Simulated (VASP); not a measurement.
Set up this calculation in VASP 6.6.1, as the native input.

```yaml
Task: single point
Functional: PBEsol
Potentials_or_basis: VASP PAW PBE potentials, release 64 (Tl_d, Br)
Cutoff: 520 eV
k_mesh: 3 × 5 × 3, shifted
Occupations: fermi-dirac, width 0.054 eV
Spin: no spin polarisation
Dipole_correction: no
k_mesh_for_the_DOS: 5 × 8 × 5
Occupations_for_the_DOS: tetrahedron
Further_INCAR_settings: ALGO = Normal; EDIFF = 1e-06
```

The system is TlBr.

```
CELL_PARAMETERS angstrom
4.02662 -0.06164 -3.97578
-0.04131 4.00303 0.02032
4.03800 -0.02099 3.98716
ATOMIC_POSITIONS crystal
Tl 0.99293 0.97609 0.97350
Tl 0.48226 0.00101 0.51814
Br 0.99336 0.48650 0.50660
Br 0.50696 0.49119 0.00209
```

One way to write it, as run:

POSCAR

```
TlBr
1.0
    4.0266247900     -0.0616361000     -3.9757810800
   -0.0413108900      4.0030324900      0.0203242100
    4.0380032500     -0.0209866700      3.9871595400
Tl Br
2 2
Direct
    0.9929320000      0.9760930000      0.9734980000
    0.4822570000      0.0010140000      0.5181380000
    0.9933620000      0.4865000000      0.5066030000
    0.5069570000      0.4911890000      0.0020930000
```

INCAR.step1

```
SYSTEM = TlBr
PREC     = Accurate       ! precision mode
ENCUT    = 520            ! plane-wave cutoff, eV
EDIFF    = 1E-6           ! SCF threshold, eV
ISMEAR   = -1             ! smearing method
SIGMA    = 0.054          ! smearing width, eV
LREAL    = .FALSE.        ! projectors in reciprocal space
LASPH    = .TRUE.         ! aspherical terms in the spheres
NELM     = 100            ! most SCF steps
ALGO     = Normal         ! electronic algorithm
ISIF     = 2              ! what is computed and relaxed
LWAVE    = .FALSE.        ! write WAVECAR
LCHARG   = .TRUE.         ! write CHGCAR
GGA      = PS             ! functional
NBANDS   = 28             ! bands
```

KPOINTS.step1

```
Automatic mesh
0
Gamma
  3 5 3
  0.5 0.5 0.5
```

INCAR.step2

```
SYSTEM = TlBr
PREC     = Accurate       ! precision mode
ENCUT    = 520            ! plane-wave cutoff, eV
EDIFF    = 1E-6           ! SCF threshold, eV
ISMEAR   = -5             ! smearing method
SIGMA    = 0.054          ! smearing width, eV
LREAL    = .FALSE.        ! projectors in reciprocal space
LASPH    = .TRUE.         ! aspherical terms in the spheres
NELM     = 100            ! most SCF steps
ALGO     = Normal         ! electronic algorithm
ISIF     = 2              ! what is computed and relaxed
LWAVE    = .FALSE.        ! write WAVECAR
LCHARG   = .FALSE.        ! write CHGCAR
GGA      = PS             ! functional
LORBIT   = 10             ! projections on sites
NEDOS    = 1001           ! points of the DOS
ICHARG   = 11             ! starting density
```

KPOINTS.step2

```
Automatic mesh
0
G
  5 8 5
  0 0 0
```

Potentials or basis: VASP PAW PBE potentials, release 64 (Tl_d, Br).

Command:

```sh
$ cat potpaw_PBE.64/Tl_d/POTCAR potpaw_PBE.64/Br/POTCAR > POTCAR
$ cp INCAR.step1 INCAR
$ cp KPOINTS.step1 KPOINTS
$ mpirun -np 1 vasp_std > vasp.out
$ cp INCAR.step2 INCAR
$ cp KPOINTS.step2 KPOINTS
$ mpirun -np 1 vasp_std > vasp.out
```

It gave:

```yaml
Valence_electrons_inside_the_program's_atomic_spheres: Tl 11.09; Br 4.81
```

It took 3 min on 1 thread of Intel(R) Xeon(R) Platinum 8259CL CPU @ 2.50GHz (Skylake/Cascade Lake), on a shared host, peak memory 0.4 GiB.
